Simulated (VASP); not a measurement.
A run of VASP 6.6.1:

The input INCAR:

```
ALGO = Normal
DIPOL = 0.5 0.5 0.500
EDIFF = 1E-6
ENCUT = 400
GGA = PE
GGA_COMPAT = F
IDIPOL = 3
ISIF = 2
ISMEAR = 0
LASPH = T
LCHARG = T
LDIPOL = T
LMAXMIX = 4
LORBIT = 11
LORBMOM = T
LREAL = F
LSORBIT = T
LVACPOTAV = T
LVHAR = T
LWAVE = F
MAGMOM = 0 0 0 0 0 0 0 0 0
NBANDS = 35
NELM = 200
NELMDL = -8
PREC = Accurate
SIGMA = 0.03
```

Contents of KPOINTS:

```
k-points
0
Gamma
  12 12 1
```

File POSCAR:

```
PtS2
1.0
    3.5235577847      0.0000000000      0.0000000000
   -1.7617788924      3.0514905533      0.0000000000
    0.0000000000      0.0000000000     18.4923400962
S Pt
2 1
Direct
    0.3333333333      0.6666666667      0.4326115548
    0.6666666667      0.3333333333      0.5673884452
    0.0000000000      0.0000000000      0.5000000000
```

Potentials or basis: VASP PAW PBE potentials, release 64 (S, Pt).

Launch:

```console
$ cat potpaw_PBE.64/S/POTCAR potpaw_PBE.64/Pt/POTCAR > POTCAR
$ mpirun -np 1 vasp_ncl > vasp.out
```

Hardware: 1 thread of Oxide Virtual Turin-like Processor (shared host).

Question: How long does it take, and how much memory?

Answer: Wall time 11 min on 1 thread of Oxide Virtual Turin-like Processor, on a shared host, peak memory 0.58 GiB. Counts: scf iterations 24, k points 19.
